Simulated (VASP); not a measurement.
# LiBr (Fm-3m) in VASP: single point with PBEsol

Aim: the single point of LiBr with PBEsol.

Everything below comes from runs of VASP 6.6.1. Logs are shortened: lines on timing, memory, paths and dates and some standing lists are left out, and cuts for length are marked.

**1. The cell of the first run**

The structure is cubic, space group Fm-3m (No. 225). Conventional cell: a = 5.501 Å, b = 5.501 Å, c = 5.501 Å, α = 90.00°, β = 90.00°, γ = 90.00°. Within 3.6 Å of Li (site symmetry m-3m) lie 6 Br at 2.75 Å. Br (site symmetry m-3m) has 6 Li at 2.75 Å within 3.6 Å.

**2. Single point, PBEsol**

INCAR

```
SYSTEM = LiBr
PREC = Accurate ; ENCUT = 750
EDIFF = 1E-6 ; ISMEAR = 0
SIGMA = 0.1 ; LREAL = .FALSE.
LASPH = .TRUE. ; NELM = 120
ALGO = Normal ; ISIF = 2
LWAVE = .FALSE. ; LCHARG = .FALSE.
GGA = PS ; NBANDS = 12
GGA_COMPAT = .FALSE.
```

KPOINTS

```
Automatic mesh
0
G
  6 6 6
  0 0 0
```

POSCAR

```
LiBr
1.0
    0.0000000000      2.7506500000      2.7506500000
    2.7506500000      0.0000000000      2.7506500000
    2.7506500000      2.7506500000      0.0000000000
Li Br
1 1
Direct
    0.0000000000      0.0000000000      0.0000000000
    0.5000000000      0.5000000000      0.5000000000
```

Potentials or basis: VASP PAW PBE potentials, release 64 (Li_sv, Br).

Started as:

```sh
$ cat potpaw_PBE.64/Li_sv/POTCAR potpaw_PBE.64/Br/POTCAR > POTCAR
$ mpirun -np 1 vasp_std > vasp.out
```

OUTCAR:

```text
SYSTEM = LiBr
   PREC = Accurate
   ENCUT = 750
   EDIFF = 1E-6
   ISMEAR = 0
   LREAL = .FALSE.
   LASPH = .TRUE.
   NELM = 120
   ISIF = 2
   GGA = PS

 ion  position               nearest neighbor table
   1  0.000  0.000  0.000-
   2  0.500  0.500  0.500-

  LATTYP: Found a face centered cubic cell.
 ALAT       =     5.5013000000

  Lattice vectors:

 A1 = (   0.0000000000,   2.7506500000,   2.7506500000)
 A2 = (   2.7506500000,   0.0000000000,   2.7506500000)
 A3 = (   2.7506500000,   2.7506500000,   0.0000000000)

Analysis of symmetry for initial positions (statically):
=====================================================================
 Subroutine PRICEL returns:
 Original cell was already a primitive cell.

 Routine SETGRP: Setting up the symmetry group for a
 face centered cubic supercell.

 Subroutine GETGRP returns: Found 48 space group operations
 (whereof 48 operations were pure point group operations)
 out of a pool of 48 trial point group operations.

The static configuration has the point symmetry O_h .

Analysis of symmetry for dynamics (positions and initial velocities):
=====================================================================
 Subroutine PRICEL returns:
 Original cell was already a primitive cell.

 Routine SETGRP: Setting up the symmetry group for a
 face centered cubic supercell.

 Subroutine GETGRP returns: Found 48 space group operations
 (whereof 48 operations were pure point group operations)
 out of a pool of 48 trial point group operations.

The dynamic configuration has the point symmetry O_h .

 Subroutine INISYM returns: Found 48 space group operations
 (whereof 48 operations are pure point group operations),
 and found     1 'primitive' translations

----------------------------------------------------------------------------------------

                                     Primitive cell

  volume of cell :      41.6233

  direct lattice vectors                    reciprocal lattice vectors
     0.000000000  2.750650000  2.750650000    -0.181775217  0.181775217  0.181775217
     2.750650000  0.000000000  2.750650000     0.181775217 -0.181775217  0.181775217
     2.750650000  2.750650000  0.000000000     0.181775217  0.181775217 -0.181775217

  length of vectors
     3.890006535  3.890006535  3.890006535     0.314843911  0.314843911  0.314843911
[... 77 lines left out ...]
   NFREE  =      0    steps in history (QN), initial steepest desc. (CG)
   ISIF   =      2    stress and relaxation
   ISYM   =      2    0-nonsym 1-usesym 2-fastsym
   POTIM  = 0.5000    time-step for ionic-motion
   TEBEG  =    0.0;   TEEND  =   0.0 temperature during run
   PSTRESS=    0.0 pullay stress
   NELECT =      10.0000    total number of electrons
   NUPDOWN=      -1.0000    fix difference up-down
   EMIN   =  10.00;   EMAX   =-10.00  energy-range for DOS
   EFERMI =   0.00;   METHOD = LEGACY
   ISMEAR =     0;   SIGMA  =   0.10  broadening in eV -4-tet -1-fermi 0-gaus
   EFERMI_NEDOS =   21; number of points for ismear=-14 and -15
   IALGO  =     38    algorithm
   IMIX   =      4    mixing-type and parameters
     AMIX     =   0.40;   BMIX     =  1.00
     AMIX_MAG =   1.60;   BMIX_MAG =  1.00
  volume/ion in A,a.u.               =      20.81       140.44
  Fermi-wavevector in a.u.,A,eV,Ry     =   1.017723  1.923217 14.092366  1.035760
  Thomas-Fermi vector in A             =   2.151140
   LORBIT       =      0    0 simple, 1 ext, 2 COOP (PROOUT), +10 PAW based schemes
   GGA     = PS    functional components
   LHFCALC =     F    Hartree Fock is set to
   AEXX    =    0.0000 exact exchange contribution
   IVDW    =     0    specifies the selected vdW correction
   LEPSILON=     F    determine dielectric tensor
   LRPA    =     F    only Hartree local field effects (RPA)
 non-spin polarized calculation
 Gauss-broadening in eV      SIGMA  =   0.10
  energy-cutoff  :      750.00
  volume of cell :       41.62
 maximum number of plane-waves:      1964
   NGX = 17   NGY = 17   NGZ = 17

 number of electron      10.0000001 magnetization

 Free energy of the ion-electron system (eV)
  ---------------------------------------------------
  ext. energy  EPLUGINS =         0.00000000
  ---------------------------------------------------
  free energy    TOTEN  =        -6.92660017 eV

  energy without entropy =       -6.92660017  energy(sigma->0) =       -6.92660017

 E-fermi :   0.8197     XC(G=0):  -8.5849

 val. band max:        0.2344774883   @ k =   0.0000   0.0000   0.0000
 cond. band min:       5.0011257067   @ k =   0.0000   0.0000   0.0000
 fundamental gap:      4.7666482184
 Fermi energy:         0.8197014983

 k-point     1 :       0.0000    0.0000    0.0000
  band No.  band energies     occupation
      1     -43.4380      2.00000
      2     -13.2237      2.00000
      3       0.2345      2.00000
      4       0.2345      2.00000
      5       0.2345      2.00000
      6       5.0011      0.00000
      7      10.6214      0.00000
      8      10.6214      0.00000
      9      10.6214      0.00000
     10      12.4036      0.00000
     11      12.4036      0.00000
     12      12.4036      0.00000
[... 211 lines left out ...]
 k-point    16 :      -0.3333    0.5000    0.1667
  band No.  band energies     occupation
      1     -43.4365      2.00000
      2     -12.5584      2.00000
      3      -2.3437      2.00000
      4      -1.4818      2.00000
      5      -0.9232      2.00000
      6       7.3051      0.00000
      7       8.3943      0.00000
      8       9.9397      0.00000
      9      10.6408      0.00000
     10      13.2476      0.00000
     11      15.4183      0.00000
     12      17.4210      0.00000

------------------------ aborting loop because EDIFF is reached ----------------------------------------

  FORCE on cell =-STRESS in cart. coord.  units (eV):
  Direction    XX          YY          ZZ          XY          YZ          ZX
  --------------------------------------------------------------------------------------
  -------------------------------------------------------------------------------------
  Total       -0.3381032     -0.3381032     -0.3381032      0.0000000      0.0000000      0.0000000
  in kB      -13.0143900    -13.0143900    -13.0143900      0.0000000      0.0000000      0.0000000
  external PRESSURE =     -13.0143900 kB  Pullay stress =       0.0000000 kB

 VOLUME and BASIS-vectors are now :
 -----------------------------------------------------------------------------
  energy-cutoff  :      750.00
  volume of cell :       41.62
      direct lattice vectors                 reciprocal lattice vectors
     0.000000000  2.750650000  2.750650000    -0.181775217  0.181775217  0.181775217
     2.750650000  0.000000000  2.750650000     0.181775217 -0.181775217  0.181775217
     2.750650000  2.750650000  0.000000000     0.181775217  0.181775217 -0.181775217

 POSITION                                       TOTAL-FORCE (eV/Angst)
 -----------------------------------------------------------------------------------
      0.00000      0.00000      0.00000         0.000000     -0.000000     -0.000000
      2.75065      2.75065      2.75065        -0.000000      0.000000      0.000000
 -----------------------------------------------------------------------------------
    total drift:                                0.000000      0.000000      0.000000

  FREE ENERGIE OF THE ION-ELECTRON SYSTEM (eV)
  ---------------------------------------------------
  free  energy   TOTEN  =        -6.9266001729 eV

  energy  without entropy=       -6.9266001729  energy(sigma->0) =       -6.92660017
```

stdout:

```text
POSCAR found type information on POSCAR LiBr
 POSCAR found :  2 types and       2 ions
 scaLAPACK will be used
 -----------------------------------------------------------------------------
|                                                                             |
|                                                                             |
|     You enforced a specific xc type in the INCAR file but a different       |
|     I HOPE YOU KNOW WHAT YOU ARE DOING!                                     |
|                                                                             |
 -----------------------------------------------------------------------------

 LDA part: xc-table for (Slater+PW92), standard interpolation
 POSCAR, INCAR and KPOINTS ok, starting setup
 FFT: planning ... GRIDC
 FFT: planning ... GRID_SOFT
 FFT: planning ... GRID
 WAVECAR not read
 entering main loop
```

Run time: 12 s. Hardware: 1 thread of AMD EPYC 7R13 (Zen 3), shared host; peak memory 0.18 GiB.

What came out:

```
Free energy            : -6.9266 eV
Pressure               : -1.3 GPa
Band gap on the k mesh : 4.77 eV
```

Levels at points of the mesh, in eV from the valence-band top:
```tsv
k point	band 1	band 2	band 3	band 4	band 5	band 6	band 7	band 8	band 9	band 10
(0.00, 0.00, 0.00)	-43.67	-13.46	0.00	0.00	0.00	4.77	10.39	10.39	10.39	12.17
(0.50, 0.00, 0.00)	-43.67	-12.98	-2.93	-0.27	-0.27	5.46	8.03	8.03	11.66	13.85
(0.50, 0.50, 0.00)	-43.67	-12.79	-2.93	-1.15	-1.15	6.16	6.94	11.49	12.35	12.35
```

Caveat: the PAW data sets were made with another functional, which shifts forces and pressure a little.
